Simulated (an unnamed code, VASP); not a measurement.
# MnSnF6: VASP beside the unnamed code

```
CELL_PARAMETERS angstrom
2.70500 1.56173 4.71200
-2.70500 1.56173 4.71200
0.00000 -3.12346 4.71200
ATOMIC_POSITIONS crystal
Mn 0.50000 0.50000 0.50000
Sn 0.00000 0.00000 0.00000
F 0.42100 0.80900 0.01900
F 0.01900 0.42100 0.80900
F 0.80900 0.01900 0.42100
F 0.57900 0.19100 0.98100
F 0.98100 0.57900 0.19100
F 0.19100 0.98100 0.57900
```

Alike in both runs: task single point; functional LDA; k mesh 4 × 4 × 4; occupations gaussian, width 0.05 eV; collinear spin; Hubbard terms Mn d U = 2.0 eV.

|  | VASP | unnamed code |
| --- | --- | --- |
| version | VASP 6.6.1 | unnamed code |
| potentials or method | VASP PAW LDA potentials, release 64 (Mn_pv, Sn_d, F), cutoff 520 eV | scalar-relativistic, plane waves, PAW |
| valence electrons in the cell | 69 | 71 |

The unnamed code gave:

- gap on the k mesh at the Fermi level (eV): 2.87
- least direct gap on the mesh (eV): 2.94
- pressure (GPa): -15.1
- traceless stress, the component that is largest in VASP (GPa): 3.75
- rms of the force components (eV/Å): 0.716
- net moment per atom (μB): 0.62
- size of the moment on the site where the two differ most (μB): 4.52

Problem. What did VASP give for the same quantities?

Solution. gap on the k mesh at the Fermi level (eV): 2.82; least direct gap on the mesh (eV): 2.88; pressure (GPa): -14.9; traceless stress, the component that is largest in VASP (GPa): 3.77; rms of the force components (eV/Å): 0.688; net moment per atom (μB): 0.62; size of the moment on the site where the two differ most (μB): 4.66.

LDA's correlation is that of Perdew and Zunger in VASP and of Perdew and Wang (1992) in the unnamed code. Site moments also hang on the region over which each program counts them. The programs project onto different local orbitals, so the same U acts differently, and such runs can settle in different states. Atom by atom the forces differ by 0.057 eV/Å (rms over components). VASP's potentials hold 69 valence electrons a cell and the unnamed code's 71, so a difference there can come from the potentials and not from the codes.

Time and hardware:

- unnamed code: 4.2 s of wall time on 4 threads of an Intel Xeon 6975P-C (Granite Rapids), started by `dft run input.yaml --threads 4 --pin off --max-ram 6144MiB --backend cpu --events-out ev --progress --plain --runs-dir out`.

Each run was timed once on a shared host, so it is rough. A run may also have computed things that aren't shown. The unnamed code was a development build. These times show the scale of the cost.
